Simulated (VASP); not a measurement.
# Ce (Im-3m) in VASP: single point with PBE

Aim: the single point of Ce with PBE.

Program: VASP 6.6.1. These are calculated values, not measurements. Logs are shortened: lines on timing, memory, paths and dates and some standing lists are left out, and cuts for length are marked.

## (1) The cell of the first run

The structure is cubic, space group Im-3m (No. 229). Conventional cell: a = 3.887 Å, b = 3.887 Å, c = 3.887 Å, α = 90.00°, β = 90.00°, γ = 90.00°. Within 4.4 Å of Ce (site symmetry m-3m) lie 14 Ce at 3.37 to 3.89 Å.

This isn't the form of Ce at room conditions, which is fcc.

## (2) Single point, PBE, collinear spin, ferromagnetic start

Input file INCAR:

```
  ALGO = Normal
  EDIFF = 1E-6
  ENCUT = 500
  GGA = PE
  GGA_COMPAT = False
  ISIF = 2
  ISMEAR = -1
  ISPIN = 2
  LASPH = True
  LCHARG = False
  LMAXMIX = 6
  LORBIT = 11
  LREAL = False
  LWAVE = False
  MAGMOM = 1
  NBANDS = 16
  NELM = 200
  PREC = Accurate
  SIGMA = 0.05
```

Input file KPOINTS:

```
k-points
0
Gamma
  10 10 10
```

Input file POSCAR:

```
Ce
1.0
   -1.9432985503      1.9432985503      1.9432985503
    1.9432985503     -1.9432985503      1.9432985503
    1.9432985503      1.9432985503     -1.9432985503
Ce
1
Direct
    0.0000000000      0.0000000000      0.0000000000
```

Potentials or basis: VASP PAW PBE potentials, release 64 (Ce).

Command:

```bash
cat potpaw_PBE.64/Ce/POTCAR > POTCAR
mpirun -np 1 vasp_std > vasp.out
```

OUTCAR:

```text
EDIFF = 1E-6
   ENCUT = 500
   GGA = PE
   ISIF = 2
   ISMEAR = -1
   ISPIN = 2
   LASPH = True
   LORBIT = 11
   LREAL = False
   NELM = 200
   PREC = Accurate

 ion  position               nearest neighbor table
   1  0.000  0.000  0.000-

  LATTYP: Found a body centered cubic cell.
 ALAT       =     3.8865971006

  Lattice vectors:

 A1 = (  -1.9432985503,   1.9432985503,   1.9432985503)
 A2 = (   1.9432985503,  -1.9432985503,   1.9432985503)
 A3 = (   1.9432985503,   1.9432985503,  -1.9432985503)

Analysis of symmetry for initial positions (statically):
=====================================================================
 Subroutine PRICEL returns:
 Original cell was already a primitive cell.

 Routine SETGRP: Setting up the symmetry group for a
 body centered cubic supercell.

 Subroutine GETGRP returns: Found 48 space group operations
 (whereof 48 operations were pure point group operations)
 out of a pool of 48 trial point group operations.

The static configuration has the point symmetry O_h .

Analysis of symmetry for dynamics (positions and initial velocities):
=====================================================================
 Subroutine PRICEL returns:
 Original cell was already a primitive cell.

 Routine SETGRP: Setting up the symmetry group for a
 body centered cubic supercell.

 Subroutine GETGRP returns: Found 48 space group operations
 (whereof 48 operations were pure point group operations)
 out of a pool of 48 trial point group operations.

The dynamic configuration has the point symmetry O_h .

Analysis of structural, dynamic, and magnetic symmetry:
=====================================================================
 Subroutine PRICEL returns:
 Original cell was already a primitive cell.

 Routine SETGRP: Setting up the symmetry group for a
 body centered cubic supercell.

 Subroutine GETGRP returns: Found 48 space group operations
 (whereof 48 operations were pure point group operations)
 out of a pool of 48 trial point group operations.

The overall configuration has the point symmetry O_h .

 Subroutine INISYM returns: Found 48 space group operations
 (whereof 48 operations are pure point group operations),
 and found     1 'primitive' translations

----------------------------------------------------------------------------------------

                                     Primitive cell

  volume of cell :      29.3548

  direct lattice vectors                    reciprocal lattice vectors
    -1.943298550  1.943298550  1.943298550     0.000000000  0.257294485  0.257294485
[... 101 lines left out ...]
   IALGO  =     38    algorithm
   IMIX   =      4    mixing-type and parameters
     AMIX     =   0.40;   BMIX     =  1.00
     AMIX_MAG =   1.60;   BMIX_MAG =  1.00
  volume/ion in A,a.u.               =      29.35       198.10
  Fermi-wavevector in a.u.,A,eV,Ry     =   1.214998  2.296014 20.085209  1.476221
  Thomas-Fermi vector in A             =   2.350400
   LORBIT       =     11    0 simple, 1 ext, 2 COOP (PROOUT), +10 PAW based schemes
   GGA     = PE    functional components
   LHFCALC =     F    Hartree Fock is set to
   AEXX    =    0.0000 exact exchange contribution
   IVDW    =     0    specifies the selected vdW correction
   LEPSILON=     F    determine dielectric tensor
   LRPA    =     F    only Hartree local field effects (RPA)
 spin polarized calculation
  energy-cutoff  :      500.00
  volume of cell :       29.35
 maximum number of plane-waves:       767
 NGX is ok and might be reduce to    28

 number of electron      12.0000000 magnetization       0.9993923

 Free energy of the ion-electron system (eV)
  ---------------------------------------------------
  ext. energy  EPLUGINS =         0.00000000
  ---------------------------------------------------
  free energy    TOTEN  =        -5.70614043 eV

  energy without entropy =       -5.66199566  energy(sigma->0) =       -5.68406804

 E-fermi :   8.2782     XC(G=0): -10.7802

 val. band max:        8.2775077043   @ k =   0.3000   0.2000   0.0000
 cond. band min:       8.2801641755   @ k =  -0.3000   0.5000   0.1000
 fundamental gap:      0.0026564712
 Fermi energy:         8.2782059774

 spin component 1

 k-point     1 :       0.0000    0.0000    0.0000
  band No.  band energies     occupation
      1     -26.5371      1.00000
      2      -8.0891      1.00000
      3      -8.0891      1.00000
      4      -8.0891      1.00000
      5       5.0210      1.00000
      6       8.1943      0.84269
[... 435 lines left out ...]
      5       6.7823      1.00000
      6       7.9905      0.99684
[... 8 lines left out ...]
     15      11.8899      0.00000
     16      13.4669      0.00000

 [... further k-points ...]

 spin component 2

 k-point     1 :       0.0000    0.0000    0.0000
  band No.  band energies     occupation
      1     -26.1606      1.00000
      2      -7.7473      1.00000
      3      -7.7473      1.00000
      4      -7.7473      1.00000
      5       5.4122      1.00000
      6       8.7499      0.00008
[... 435 lines left out ...]
      5       7.1586      1.00000
      6       8.4551      0.02825
[... 8 lines left out ...]
     15      12.2413      0.00000
     16      13.8468      0.00000

 [... further k-points ...]

------------------------ aborting loop because EDIFF is reached ----------------------------------------

  FORCE on cell =-STRESS in cart. coord.  units (eV):
  Direction    XX          YY          ZZ          XY          YZ          ZX
  --------------------------------------------------------------------------------------
  -------------------------------------------------------------------------------------
  Total       -0.1574027     -0.1574027     -0.1574027      0.0000000      0.0000000     -0.0000000
  in kB       -8.5910109     -8.5910109     -8.5910109      0.0000000      0.0000000     -0.0000000
  external PRESSURE =      -8.5910109 kB  Pullay stress =       0.0000000 kB

 VOLUME and BASIS-vectors are now :
 -----------------------------------------------------------------------------
  energy-cutoff  :      500.00
  volume of cell :       29.35
      direct lattice vectors                 reciprocal lattice vectors
    -1.943298550  1.943298550  1.943298550     0.000000000  0.257294485  0.257294485
     1.943298550 -1.943298550  1.943298550     0.257294485  0.000000000  0.257294485
     1.943298550  1.943298550 -1.943298550     0.257294485  0.257294485  0.000000000

 POSITION                                       TOTAL-FORCE (eV/Angst)
 -----------------------------------------------------------------------------------
      0.00000      0.00000      0.00000        -0.000000      0.000000      0.000000
 -----------------------------------------------------------------------------------
    total drift:                               -0.000000     -0.000000     -0.000000

  FREE ENERGIE OF THE ION-ELECTRON SYSTEM (eV)
  ---------------------------------------------------
  free  energy   TOTEN  =        -5.7061404319 eV

  energy  without entropy=       -5.6619956572  energy(sigma->0) =       -5.68406804

 total charge

# of ion       s       p       d       f       tot
--------------------------------------------------
    1        2.089   5.584   1.141   0.997   9.810

 magnetization (x)

# of ion       s       p       d       f       tot
--------------------------------------------------
    1        0.005   0.007   0.159   0.616   0.786
```

stdout:

```text
POSCAR found type information on POSCAR Ce
 POSCAR found :  1 types and       1 ions
 scaLAPACK will be used
 LDA part: xc-table for (Slater+PW92), standard interpolation
 POSCAR, INCAR and KPOINTS ok, starting setup
 FFT: planning ... GRIDC
 FFT: planning ... GRID_SOFT
 FFT: planning ... GRID
 WAVECAR not read
 entering main loop
```

It took 1.9 min on 1 thread of Intel Xeon Platinum 8375C at 2.90GHz (Ice Lake), shared host; peak memory 0.21 GiB.

Results:

- Free energy: -5.7061 eV
- Pressure: -0.9 GPa
- Net moment: 1.00 μB per cell
- Site moments: Ce +0.79 μB
- Valence electrons inside the program's atomic spheres: Ce 9.81

Caveat: the magnetic or orbital state may not be the lowest; spin-orbit coupling is left out, which moves the levels of the heavy elements; semilocal functionals describe open f shells poorly, which spoils levels, moments and volumes. The state reached can hang on the start; a lower one may exist.
